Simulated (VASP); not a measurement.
# CSe2 (Cmce) in VASP: notebook, part 2 of 2

VASP 6.6.1. The steps go on from the part before.

## (3) Single point, r2SCAN

This run uses another cell than the first one, of 16.37 Å³/atom.

The input, POSCAR:

```
CSe2
1.0
    2.5554698622     -2.4839183566      0.0000000000
    2.5554698622      2.4839183566      0.0000000000
    0.0000000000      0.0000000000      7.7358160113
Se C
4 2
Direct
    0.2611776485      0.7388223515      0.8592811263
    0.7388223515      0.2611776485      0.1407188737
    0.2388223515      0.7611776485      0.3592811263
    0.7611776485      0.2388223515      0.6407188737
    0.0000000000      0.0000000000      0.0000000000
    0.5000000000      0.5000000000      0.5000000000
```

The input, INCAR.step1:

```
SYSTEM = CSe2
ALGO = Normal ; EDIFF = 1E-4
ENCUT = 520 ; GGA = PE
ISMEAR = -1 ; LASPH = .True.
LCHARG = .False. ; LREAL = .False.
LWAVE = .True. ; NBANDS = 25
NELM = 100 ; PREC = Accurate
SIGMA = 0.05
```

The input, INCAR.step2:

```
SYSTEM = CSe2
ALGO = Normal ; EDIFF = 1E-7
ENCUT = 520 ; ISIF = 2
ISMEAR = -1 ; ISTART = 1
LASPH = .True. ; LCHARG = .False.
LMIXTAU = .True. ; LREAL = .False.
LWAVE = .False. ; METAGGA = R2SCAN
NBANDS = 25 ; NELM = 100
PREC = Accurate ; SIGMA = 0.05
```

The input, KPOINTS:

```
k-points
0
Gamma
  6 6 3
  0 0 0
```

Potentials or basis: VASP PAW PBE potentials, release 64 (Se, C).

Command:

```console
$ cat potpaw_PBE.64/Se/POTCAR potpaw_PBE.64/C/POTCAR > POTCAR
$ cp INCAR.step1 INCAR
$ mpirun -np 1 vasp_std > vasp.out
$ cp INCAR.step2 INCAR
$ mpirun -np 1 vasp_std > vasp.out
```

OUTCAR:

```text
SYSTEM = CSe2
   EDIFF = 1E-7
   ENCUT = 520
   ISIF = 2
   ISMEAR = -1
   ISTART = 1
   LASPH = .True.
   LREAL = .False.
   METAGGA = R2SCAN
   NELM = 100
   PREC = Accurate

 ion  position               nearest neighbor table
   1  0.261  0.739  0.859-   5 1.69
   2  0.739  0.261  0.141-   5 1.69
   3  0.239  0.761  0.359-   6 1.69
   4  0.761  0.239  0.641-   6 1.69
   5  0.000  0.000  0.000-   1 1.69   2 1.69
   6  0.500  0.500  0.500-   3 1.69   4 1.69

  LATTYP: Found a base centered orthorhombic cell.
 ALAT       =     4.9678367132
[... 879 lines left out ...]
  -------------------------------------------------------------------------------------
  Total       12.2384178     12.7989547     12.6130922      0.0000000     -0.0000000      0.0000000
  in kB      199.6602676    208.8049922    205.7727891      0.0000000     -0.0000000      0.0000000
  external PRESSURE =     204.7460163 kB  Pullay stress =       0.0000000 kB

 VOLUME and BASIS-vectors are now :
 -----------------------------------------------------------------------------
  energy-cutoff  :      520.00
  volume of cell :       98.21
      direct lattice vectors                 reciprocal lattice vectors
     2.555469862 -2.483918357  0.000000000     0.195658735 -0.201294861  0.000000000
     2.555469862  2.483918357  0.000000000     0.195658735  0.201294861  0.000000000
     0.000000000  0.000000000  7.735816011     0.000000000  0.000000000  0.129268845

 POSITION                                       TOTAL-FORCE (eV/Angst)
 -----------------------------------------------------------------------------------
      2.55547      1.18643      6.64724         0.000000     -0.109077     -0.092816
      2.55547     -1.18643      1.08858         0.000000      0.109077      0.092816
      2.55547      1.29749      2.77933         0.000000      0.109077     -0.092816
      2.55547     -1.29749      4.95648         0.000000     -0.109077      0.092816
      0.00000      0.00000      0.00000         0.000000     -0.000000      0.000000
      2.55547      0.00000      3.86791        -0.000000      0.000000      0.000000
 -----------------------------------------------------------------------------------
    total drift:                                0.000000      0.000000     -0.000000

  FREE ENERGIE OF THE ION-ELECTRON SYSTEM (eV)
  ---------------------------------------------------
  free  energy   TOTEN  =       -70.1243738338 eV

  energy  without entropy=      -70.1231187209  energy(sigma->0) =      -70.12374628
```

OUTCAR.step1:

```text
SYSTEM = CSe2
   EDIFF = 1E-4
   ENCUT = 520
   GGA = PE
   ISMEAR = -1
   LASPH = .True.
   LREAL = .False.
   NELM = 100
[... 910 lines left out ...]
      2.55547     -1.29749      4.95648         0.000000     -0.632092      0.521533
      0.00000      0.00000      0.00000         0.000000     -0.000000     -0.000000
      2.55547      0.00000      3.86791        -0.000000      0.000000     -0.000000
 -----------------------------------------------------------------------------------
    total drift:                                0.000000      0.000000     -0.000000

  FREE ENERGIE OF THE ION-ELECTRON SYSTEM (eV)
  ---------------------------------------------------
  free  energy   TOTEN  =       -25.3797811674 eV

  energy  without entropy=      -25.3775812638  energy(sigma->0) =      -25.37868122
```

Run time: 2 min. Hardware: 1 thread of Intel Xeon 6975P-C (Granite Rapids), shared host; peak memory 0.24 GiB.

Results:

```yaml
Free_energy: -70.1244 eV
Pressure: 20.5 GPa
Largest_force: 0.143 eV/Å
Band_gap_on_the_k_mesh: zero (bands 16 and 17 overlap by 1.06 eV)
```

Forces on the atoms (eV/Å):
```
Se   0.000 -0.109 -0.093
Se   0.000  0.109  0.093
Se   0.000  0.109 -0.093
Se   0.000 -0.109  0.093
C    0.000  0.000  0.000
C    0.000  0.000  0.000
```

Levels at points of the mesh, in eV from the Fermi level:
```csv
k point,band 14,band 15,band 16,band 17,band 18,band 19
"(0.00, 0.00, 0.00)",-2.51,-2.16,-0.80,-0.77,0.51,2.18
"(0.50, 0.00, 0.00)",-1.85,-1.10,-1.10,1.14,1.14,2.77
"(0.50, 0.50, 0.00)",-3.75,-2.14,0.16,0.22,1.58,3.16
```

Caveat: the cell stands under pressure; the PAW data sets were made with another functional, which shifts forces and pressure a little.

## (4) Single point, r2SCAN

This run uses another cell than the first one, of 19.51 Å³/atom.

The input, POSCAR:

```
CSe2
1.0
    2.7574025709     -2.5575865584      0.0000000000
    2.7574025709      2.5575865584      0.0000000000
    0.0000000000      0.0000000000      8.2996221878
Se C
4 2
Direct
    0.2456647436      0.7543352564      0.8642058188
    0.7543352564      0.2456647436      0.1357941812
    0.2543352564      0.7456647436      0.3642058188
    0.7456647436      0.2543352564      0.6357941812
    0.0000000000      0.0000000000      0.0000000000
    0.5000000000      0.5000000000      0.5000000000
```

The input, INCAR.step1:

```
PREC = Accurate
ENCUT = 520
ISMEAR = -1
SIGMA = 0.05
LREAL = F
LASPH = T
NELM = 60
NBANDS = 25
GGA = PE
ALGO = Normal
EDIFF = 1E-4
LWAVE = T
LCHARG = F
```

The input, INCAR.step2:

```
PREC = Accurate
ENCUT = 520
EDIFF = 1E-7
ISMEAR = -1
SIGMA = 0.05
LREAL = F
LASPH = T
NELM = 60
ALGO = Normal
ISIF = 2
LWAVE = F
LCHARG = F
METAGGA = R2SCAN
LMIXTAU = T
NBANDS = 25
ISTART = 1
```

The input, KPOINTS:

```
Automatic mesh
0
Gamma
  6 6 3
```

Command:

```console
$ cat potpaw_PBE.64/Se/POTCAR potpaw_PBE.64/C/POTCAR > POTCAR
$ cp INCAR.step1 INCAR
$ mpirun -np 1 vasp_std > vasp.out
$ cp INCAR.step2 INCAR
$ mpirun -np 1 vasp_std > vasp.out
```

It took 2.3 min on 1 thread of Intel Xeon 6975P-C (Granite Rapids), shared host; peak memory 0.26 GiB.

It converged, with:

- Free energy: -71.8408 eV
- Pressure: 10.4 GPa
- Largest force: 0.139 eV/Å
- Band gap on the k mesh: 0.57 eV (least direct gap 0.99 eV)

Forces on the atoms (eV/Å):
```
Se   0.000 -0.103 -0.093
Se   0.000  0.103  0.093
Se   0.000  0.103 -0.093
Se   0.000 -0.103  0.093
C    0.000  0.000  0.000
C    0.000  0.000  0.000
```

Stress tensor (GPa, compression positive):
```
 9.98  0.00  0.00
 0.00 10.69  0.00
 0.00  0.00 10.57
```

Levels at points of the mesh, in eV from the valence-band top:
| k point | band 13 | band 14 | band 15 | band 16 | band 17 | band 18 | band 19 | band 20 |
| --- | --- | --- | --- | --- | --- | --- | --- | --- |
| (0.00, 0.00, 0.00) | -2.31 | -2.16 | -2.10 | -0.62 | 0.57 | 1.28 | 2.46 | 3.46 |
| (0.50, 0.00, 0.00) | -1.52 | -1.52 | -0.71 | -0.71 | 1.65 | 1.65 | 2.83 | 2.83 |
| (0.50, 0.50, 0.00) | -3.45 | -3.37 | -1.69 | -0.05 | 0.94 | 1.92 | 3.91 | 4.44 |

Caveat: the cell stands under pressure; semilocal functionals underestimate gaps, and a narrow one can read as zero; the PAW data sets were made with another functional, which shifts forces and pressure a little. A k mesh can miss the band edges.

## (5) Single point, r2SCAN

This run uses another cell than the first one, of 22.22 Å³/atom.

The input, POSCAR:

```
CSe2
1.0
    2.9282262610     -2.6682894179      0.0000000000
    2.9282262610      2.6682894179      0.0000000000
    0.0000000000      0.0000000000      8.5332680886
Se C
4 2
Direct
    0.2349375448      0.7650624552      0.8672229315
    0.7650624552      0.2349375448      0.1327770685
    0.2650624552      0.7349375448      0.3672229315
    0.7349375448      0.2650624552      0.6327770685
    0.0000000000      0.0000000000      0.0000000000
    0.5000000000      0.5000000000      0.5000000000
```

The input, INCAR.step1:

```
SYSTEM = CSe2
PREC     = Accurate       ! precision mode
ENCUT    = 520            ! plane-wave cutoff, eV
ISMEAR   = -1             ! smearing method
SIGMA    = 0.05           ! smearing width, eV
LREAL    = .FALSE.        ! projectors in reciprocal space
LASPH    = .TRUE.         ! aspherical terms in the spheres
NELM     = 60             ! most SCF steps
NBANDS   = 25             ! bands
GGA      = PE             ! functional
ALGO     = Normal         ! electronic algorithm
EDIFF    = 1E-4           ! SCF threshold, eV
LWAVE    = .TRUE.         ! write WAVECAR
LCHARG   = .FALSE.        ! write CHGCAR
```

The input, INCAR.step2:

```
SYSTEM = CSe2
PREC     = Accurate       ! precision mode
ENCUT    = 520            ! plane-wave cutoff, eV
EDIFF    = 1E-7           ! SCF threshold, eV
ISMEAR   = -1             ! smearing method
SIGMA    = 0.05           ! smearing width, eV
LREAL    = .FALSE.        ! projectors in reciprocal space
LASPH    = .TRUE.         ! aspherical terms in the spheres
NELM     = 60             ! most SCF steps
ALGO     = Normal         ! electronic algorithm
ISIF     = 2              ! what is computed and relaxed
LWAVE    = .FALSE.        ! write WAVECAR
LCHARG   = .FALSE.        ! write CHGCAR
METAGGA  = R2SCAN         ! meta-GGA
LMIXTAU  = .TRUE.       
NBANDS   = 25             ! bands
ISTART   = 1
```

The input, KPOINTS:

```
regular mesh
0
G
  6 6 3
  0 0 0
```

Command:

```console
$ cat potpaw_PBE.64/Se/POTCAR potpaw_PBE.64/C/POTCAR > POTCAR
$ cp INCAR.step1 INCAR
$ mpirun -np 1 vasp_std > vasp.out
$ cp INCAR.step2 INCAR
$ mpirun -np 1 vasp_std > vasp.out
```

It took 3 min on 1 thread of Intel Xeon 6975P-C (Granite Rapids), shared host; peak memory 0.27 GiB.

The run converged. Its results:

- Free energy: -72.5804 eV
- Pressure: 5.3 GPa
- Largest force: 0.123 eV/Å
- Band gap on the k mesh: 1.21 eV (least direct gap 1.50 eV)

Forces on the atoms (eV/Å):
```
Se   0.000 -0.092 -0.081
Se   0.000  0.092  0.081
Se   0.000  0.092 -0.081
Se   0.000 -0.092  0.081
C    0.000  0.000  0.000
C    0.000  0.000  0.000
```

Stress tensor (GPa, compression positive):
```
4.99 0.00 0.00
0.00 5.55 0.00
0.00 0.00 5.46
```

Levels at points of the mesh, in eV from the valence-band top:
| k point | band 12 | band 13 | band 14 | band 15 | band 16 | band 17 | band 18 | band 19 | band 20 | band 21 |
| --- | --- | --- | --- | --- | --- | --- | --- | --- | --- | --- |
| (0.00, 0.00, 0.00) | -2.45 | -2.07 | -1.71 | -1.71 | -0.59 | 1.21 | 1.74 | 2.69 | 3.52 | 5.24 |
| (0.50, 0.00, 0.00) | -2.98 | -1.30 | -1.30 | -0.58 | -0.58 | 1.96 | 1.96 | 2.87 | 2.87 | 5.54 |
| (0.50, 0.50, 0.00) | -3.41 | -2.76 | -2.61 | -1.30 | 0.00 | 1.50 | 2.20 | 4.24 | 4.27 | 4.40 |

Caveat: the cell stands under pressure; the PAW data sets were made with another functional, which shifts forces and pressure a little. A k mesh can miss the band edges.

## (6) The runs side by side

| cell | gap on the mesh (eV) | pressure (GPa) | largest force (eV/Å) |
| --- | --- | --- | --- |
| a = 3.379, b = 3.379, c = 7.611 Å, angles 90.0, 90.0, 89.8°, 6 atoms, atomic positions A | none | 30.5 | 0.13 |
| a = 3.564, b = 3.564, c = 7.736 Å, angles 90.0, 90.0, 88.4°, 6 atoms, atomic positions B | none | 20.5 | 0.14 |
| a = 3.761, b = 3.761, c = 8.300 Å, angles 90.0, 90.0, 85.7°, 6 atoms, atomic positions C | 0.57 | 10.4 | 0.14 |
| a = 3.962, b = 3.962, c = 8.533 Å, angles 90.0, 90.0, 84.7°, 6 atoms, atomic positions D | 1.21 | 5.3 | 0.12 |

Alike in all rows: task single point; level r2SCAN; potentials or basis VASP PAW PBE potentials, release 64 (Se, C); no spin polarisation; k mesh 6 × 6 × 3; cutoff (eV) 520; smearing fermi-dirac 0.05 eV.

Caveats: the cell stands under pressure; the PAW data sets were made with another functional, which shifts forces and pressure a little; semilocal functionals underestimate gaps, and a narrow one can read as zero (at least some runs).

Total energies depend on the potentials used, so only differences within one code and one set of settings carry meaning.
